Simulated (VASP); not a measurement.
# ZnO2 (Pa-3) in VASP: further runs

ZnO2 is run at these levels: PBEsol; tasks: single point.

Everything below comes from runs of VASP 6.6.1. Logs are shortened: lines on timing, memory, paths and dates and some standing lists are left out, and cuts for length are marked.

## Step 1: The cell of the first run

The structure is cubic, space group Pa-3 (No. 205). The conventional cell has a = 4.972 Å, b = 4.972 Å, c = 4.972 Å, α = 90.00°, β = 90.00°, γ = 90.00°. Zn (site symmetry -3) has 6 O at 2.09 Å within 2.8 Å. Within 2.5 Å of O (site symmetry 3) lie 1 O at 1.89 Å and 3 Zn at 2.09 Å.

## Step 2: Single point, PBEsol

INCAR reads:

```
SYSTEM = ZnO2
ALGO = Normal
EDIFF = 1E-6
ENCUT = 520
GGA = PS
ISIF = 2
ISMEAR = 0
LASPH = .TRUE.
LCHARG = .FALSE.
LREAL = .FALSE.
LWAVE = .FALSE.
NBANDS = 60
NELM = 80
PREC = Accurate
SIGMA = 0.1
```

KPOINTS reads:

```
k-points
0
G
  4 4 4
  0 0 0
```

POSCAR reads:

```
ZnO2
1.0
    4.9716640499      0.0000000000      0.0000000000
    0.0000000000      4.9716640499      0.0000000000
    0.0000000000      0.0000000000      4.9716640499
Zn O
4 8
Direct
    0.5000000000      0.5000000000      0.0000000000
    0.5000000000      0.0000000000      0.5000000000
    0.0000000000      0.5000000000      0.5000000000
    0.0000000000      0.0000000000      0.0000000000
    0.1099629532      0.8900370468      0.3900370468
    0.8900370468      0.3900370468      0.1099629532
    0.3900370468      0.1099629532      0.8900370468
    0.6099629532      0.6099629532      0.6099629532
    0.8900370468      0.1099629532      0.6099629532
    0.1099629532      0.6099629532      0.8900370468
    0.6099629532      0.8900370468      0.1099629532
    0.3900370468      0.3900370468      0.3900370468
```

Potentials or basis: VASP PAW PBE potentials, release 64 (Zn, O).

Launch:

```
> cat potpaw_PBE.64/Zn/POTCAR potpaw_PBE.64/O/POTCAR > POTCAR
> mpirun -np 1 vasp_std > vasp.out
```

OUTCAR:

```text
SYSTEM = ZnO2
   EDIFF = 1E-6
   ENCUT = 520
   GGA = PS
   ISIF = 2
   ISMEAR = 0
   LASPH = .TRUE.
   LREAL = .FALSE.
   NELM = 80
   PREC = Accurate

 ion  position               nearest neighbor table
   1  0.500  0.500  0.000-   6 2.09   7 2.09   8 2.09  10 2.09  11 2.09  12 2.09
   2  0.500  0.000  0.500-   5 2.09   7 2.09   8 2.09   9 2.09  11 2.09  12 2.09
   3  0.000  0.500  0.500-   5 2.09   6 2.09   8 2.09   9 2.09  10 2.09  12 2.09
   4  0.000  0.000  0.000-   5 2.09   6 2.09   7 2.09   9 2.09  10 2.09  11 2.09
   5  0.110  0.890  0.390-   9 1.89   3 2.09   4 2.09   2 2.09
   6  0.890  0.390  0.110-  10 1.89   3 2.09   4 2.09   1 2.09
   7  0.390  0.110  0.890-  11 1.89   2 2.09   4 2.09   1 2.09
   8  0.610  0.610  0.610-  12 1.89   2 2.09   3 2.09   1 2.09
   9  0.890  0.110  0.610-   5 1.89   3 2.09   4 2.09   2 2.09
  10  0.110  0.610  0.890-   6 1.89   3 2.09   4 2.09   1 2.09
  11  0.610  0.890  0.110-   7 1.89   2 2.09   4 2.09   1 2.09
  12  0.390  0.390  0.390-   8 1.89   2 2.09   3 2.09   1 2.09

  LATTYP: Found a simple cubic cell.
 ALAT       =     4.9716640499

  Lattice vectors:

 A1 = (   4.9716640499,   0.0000000000,   0.0000000000)
 A2 = (   0.0000000000,   4.9716640499,   0.0000000000)
 A3 = (   0.0000000000,   0.0000000000,   4.9716640499)

Analysis of symmetry for initial positions (statically):
=====================================================================
 Subroutine PRICEL returns:
 Original cell was already a primitive cell.

 Routine SETGRP: Setting up the symmetry group for a
 simple cubic supercell.

 Subroutine GETGRP returns: Found 24 space group operations
 (whereof  6 operations were pure point group operations)
 out of a pool of 48 trial point group operations.

The static configuration has the point symmetry S_6 .
 The point group associated with its full space group is T_h .

Analysis of symmetry for dynamics (positions and initial velocities):
=====================================================================
 Subroutine PRICEL returns:
 Original cell was already a primitive cell.

 Routine SETGRP: Setting up the symmetry group for a
 simple cubic supercell.

 Subroutine GETGRP returns: Found 24 space group operations
 (whereof  6 operations were pure point group operations)
 out of a pool of 48 trial point group operations.

The dynamic configuration has the point symmetry S_6 .
 The point group associated with its full space group is T_h .

 Subroutine INISYM returns: Found 24 space group operations
 (whereof  6 operations are pure point group operations),
 and found     1 'primitive' translations

----------------------------------------------------------------------------------------

                                     Primitive cell

  volume of cell :     122.8868

  direct lattice vectors                    reciprocal lattice vectors
     4.971664050  0.000000000  0.000000000     0.201139898  0.000000000  0.000000000
     0.000000000  4.971664050  0.000000000     0.000000000  0.201139898  0.000000000
     0.000000000  0.000000000  4.971664050     0.000000000  0.000000000  0.201139898

  length of vectors
     4.971664050  4.971664050  4.971664050     0.201139898  0.201139898  0.201139898

  position of ions in fractional coordinates (direct lattice)
     0.500000000  0.500000000  0.000000000
     0.500000000  0.000000000  0.500000000
     0.000000000  0.500000000  0.500000000
     0.000000000  0.000000000  0.000000000
     0.109962953  0.890037047  0.390037047
     0.890037047  0.390037047  0.109962953
     0.390037047  0.109962953  0.890037047
     0.609962953  0.609962953  0.609962953
     0.890037047  0.109962953  0.609962953
     0.109962953  0.609962953  0.890037047
     0.609962953  0.890037047  0.109962953
     0.390037047  0.390037047  0.390037047

  ion indices of the primitive-cell ions
   primitive index   ion index
                 1           1
                 2           2
                 3           3
                 4           4
                 5           5
                 6           6
                 7           7
                 8           8
                 9           9
                10          10
                11          11
                12          12

----------------------------------------------------------------------------------------

 KPOINTS: k-points

Automatic generation of k-mesh.
 Grid dimensions read from file:
 generate k-points for:    4    4    4

 Generating k-lattice:

  Cartesian coordinates                     Fractional coordinates (reciprocal lattice)
     0.050284975  0.000000000  0.000000000     0.250000000  0.000000000  0.000000000
     0.000000000  0.050284975  0.000000000     0.000000000  0.250000000  0.000000000
     0.000000000  0.000000000  0.050284975     0.000000000  0.000000000  0.250000000

  Length of vectors
     0.050284975  0.050284975  0.050284975

  Shift w.r.t. Gamma in fractional coordinates (k-lattice)
     0.000000000  0.000000000  0.000000000

 Subroutine IBZKPT returns following result:
 ===========================================

 Found     11 irreducible k-points:

 Following reciprocal coordinates:
            Coordinates               Weight
  0.000000  0.000000  0.000000      1.000000
  0.250000  0.000000  0.000000      6.000000
  0.500000  0.000000  0.000000      3.000000
  0.250000  0.250000  0.000000     12.000000
  0.500000  0.250000  0.000000      6.000000
 -0.250000  0.500000  0.000000      6.000000
  0.500000  0.500000  0.000000      3.000000
  0.250000  0.250000  0.250000      8.000000
  0.500000  0.250000  0.250000     12.000000
  0.500000  0.500000  0.250000      6.000000
  0.500000  0.500000  0.500000      1.000000
   k-points           NKPTS =     11   k-points in BZ     NKDIM =     11   number of bands    NBANDS=     60
   number of dos      NEDOS =    301   number of ions     NIONS =     12
   total plane-waves  NPLWV =  64000
   dimension x,y,z NGX =    40 NGY =   40 NGZ =   40
   dimension x,y,z NGXF=    80 NGYF=   80 NGZF=   80
   ions per type =               4   8
   NGX,Y,Z   is equivalent  to a cutoff of  13.38, 13.38, 13.38 a.u.
   NGXF,Y,Z  is equivalent  to a cutoff of  26.75, 26.75, 26.75 a.u.
 SYSTEM =  ZnO2
   PREC   = accura    normal or accurate (medium, high low for compatibility)
   ISTART =      0    job   : 0-new  1-cont  2-samecut
   ICHARG =      2    charge: 1-file 2-atom 10-const
   ISPIN  =      1    spin polarized calculation?
   LNONCOLLINEAR =      F non collinear calculations
   LSORBIT =      F    spin-orbit coupling
   LASPH  =      T    aspherical Exc in radial PAW
   ENCUT  =  520.0 eV  38.22 Ry    6.18 a.u.   9.24  9.24  9.24*2*pi/ulx,y,z
   NELM   =     80;   NELMIN=  2; NELMDL= -5     # of ELM steps
   EDIFF  = 0.1E-05   stopping-criterion for ELM
   LREAL  =      F    real-space projection
   EDIFFG = 0.1E-04   stopping-criterion for IOM
   NSW    =      0    number of steps for IOM
   IBRION =     -1    ionic relax: 0-MD 1-quasi-New 2-CG
   NFREE  =      0    steps in history (QN), initial steepest desc. (CG)
   ISIF   =      2    stress and relaxation
   ISYM   =      2    0-nonsym 1-usesym 2-fastsym
   POTIM  = 0.5000    time-step for ionic-motion
   TEBEG  =    0.0;   TEEND  =   0.0 temperature during run
   PSTRESS=    0.0 pullay stress
   NELECT =      96.0000    total number of electrons
   NUPDOWN=      -1.0000    fix difference up-down
   EMIN   =  10.00;   EMAX   =-10.00  energy-range for DOS
   EFERMI =   0.00;   METHOD = LEGACY
   ISMEAR =     0;   SIGMA  =   0.10  broadening in eV -4-tet -1-fermi 0-gaus
   EFERMI_NEDOS =   21; number of points for ismear=-14 and -15
   IALGO  =     38    algorithm
   IMIX   =      4    mixing-type and parameters
     AMIX     =   0.40;   BMIX     =  1.00
     AMIX_MAG =   1.60;   BMIX_MAG =  1.00
  volume/ion in A,a.u.               =      10.24        69.11
  Fermi-wavevector in a.u.,A,eV,Ry     =   1.507753  2.849240 30.930375  2.273318
  Thomas-Fermi vector in A             =   2.618297
   LORBIT       =      0    0 simple, 1 ext, 2 COOP (PROOUT), +10 PAW based schemes
   GGA     = PS    functional components
   LHFCALC =     F    Hartree Fock is set to
   AEXX    =    0.0000 exact exchange contribution
   IVDW    =     0    specifies the selected vdW correction
   LEPSILON=     F    determine dielectric tensor
   LRPA    =     F    only Hartree local field effects (RPA)
 non-spin polarized calculation
 Gauss-broadening in eV      SIGMA  =   0.10
  energy-cutoff  :      520.00
  volume of cell :      122.89
 maximum number of plane-waves:      3362
 NGX is ok and might be reduce to    40
   NGX = 19   NGY = 19   NGZ = 19

 number of electron      96.0000056 magnetization

 Free energy of the ion-electron system (eV)
  ---------------------------------------------------
  ext. energy  EPLUGINS =         0.00000000
  ---------------------------------------------------
  free energy    TOTEN  =       -54.11953324 eV

  energy without entropy =      -54.11560236  energy(sigma->0) =      -54.11756780

 E-fermi :   1.7784     XC(G=0): -11.7057

 val. band max:        1.7083761719   @ k =   0.0000   0.0000   0.0000
 cond. band min:       1.8450165987   @ k =   0.0000   0.0000   0.0000
 fundamental gap:      0.1366404268
 Fermi energy:         1.7783768021

 k-point     1 :       0.0000    0.0000    0.0000
  band No.  band energies     occupation
      1     -17.8920      2.00000
      2     -16.6612      2.00000
      3     -16.6612      2.00000
      4     -16.6612      2.00000
      5     -14.9037      2.00000
      6     -14.9037      2.00000
[... 52 lines left out ...]
     59      11.9669      0.00000
     60      13.4084      0.00000

 k-point     2 :       0.2500    0.0000    0.0000
  band No.  band energies     occupation
      1     -17.7336      2.00000
      2     -16.8677      2.00000
      3     -16.6375      2.00000
      4     -16.6358      2.00000
      5     -14.8975      2.00000
      6     -14.8969      2.00000
[... 564 lines left out ...]
      4     -16.8501      2.00000
      5     -15.0074      2.00000
      6     -15.0074      2.00000
[... 52 lines left out ...]
     59      10.0288      0.00000
     60      10.0288      0.00000

------------------------ aborting loop because EDIFF is reached ----------------------------------------

  FORCE on cell =-STRESS in cart. coord.  units (eV):
  Direction    XX          YY          ZZ          XY          YZ          ZX
  --------------------------------------------------------------------------------------
  -------------------------------------------------------------------------------------
  Total       -8.2903515     -8.2903515     -8.2903515      0.0000000     -0.0000000     -0.0000000
  in kB     -108.0881796   -108.0881796   -108.0881796      0.0000000     -0.0000000     -0.0000000
  external PRESSURE =    -108.0881796 kB  Pullay stress =       0.0000000 kB

 VOLUME and BASIS-vectors are now :
 -----------------------------------------------------------------------------
  energy-cutoff  :      520.00
  volume of cell :      122.89
      direct lattice vectors                 reciprocal lattice vectors
     4.971664050  0.000000000  0.000000000     0.201139898  0.000000000  0.000000000
     0.000000000  4.971664050  0.000000000     0.000000000  0.201139898  0.000000000
     0.000000000  0.000000000  4.971664050     0.000000000  0.000000000  0.201139898

 POSITION                                       TOTAL-FORCE (eV/Angst)
 -----------------------------------------------------------------------------------
      2.48583      2.48583      0.00000         0.000000      0.000000      0.000000
      2.48583      0.00000      2.48583         0.000000      0.000000      0.000000
      0.00000      2.48583      2.48583         0.000000      0.000000      0.000000
      0.00000      0.00000      0.00000         0.000000      0.000000      0.000000
      0.54670      4.42497      1.93913        -1.449774      1.449774      1.449774
      4.42497      1.93913      0.54670         1.449774      1.449774     -1.449774
      1.93913      0.54670      4.42497         1.449774     -1.449774      1.449774
      3.03253      3.03253      3.03253        -1.449774     -1.449774     -1.449774
      4.42497      0.54670      3.03253         1.449774     -1.449774     -1.449774
      0.54670      3.03253      4.42497        -1.449774     -1.449774      1.449774
      3.03253      4.42497      0.54670        -1.449774      1.449774     -1.449774
      1.93913      1.93913      1.93913         1.449774      1.449774      1.449774
 -----------------------------------------------------------------------------------
    total drift:                               -0.000000      0.000000      0.000000

  FREE ENERGIE OF THE ION-ELECTRON SYSTEM (eV)
  ---------------------------------------------------
  free  energy   TOTEN  =       -54.1195332414 eV

  energy  without entropy=      -54.1156023560  energy(sigma->0) =      -54.11756780
```

Wall time 2.7 min (1 thread of Intel Xeon 8259CL, shared host); peak memory 0.26 GiB.

What came out:

* Free energy: -54.1195 eV
* Pressure: -10.8 GPa
* Largest force: 2.511 eV/Å
* Band gap on the k mesh: 0.14 eV

Forces on the atoms (eV/Å):
```
Zn   0.000  0.000  0.000
Zn   0.000  0.000  0.000
Zn   0.000  0.000  0.000
Zn   0.000  0.000  0.000
O   -1.450  1.450  1.450
O    1.450  1.450 -1.450
O    1.450 -1.450  1.450
O   -1.450 -1.450 -1.450
O    1.450 -1.450 -1.450
O   -1.450 -1.450  1.450
O   -1.450  1.450 -1.450
O    1.450  1.450  1.450
```

Caveat: the cell stands under tension; semilocal functionals underestimate gaps, and a narrow one can read as zero; the PAW data sets were made with another functional, which shifts forces and pressure a little. A k mesh can miss the band edges.

(Part 1 of 2 ends here.)
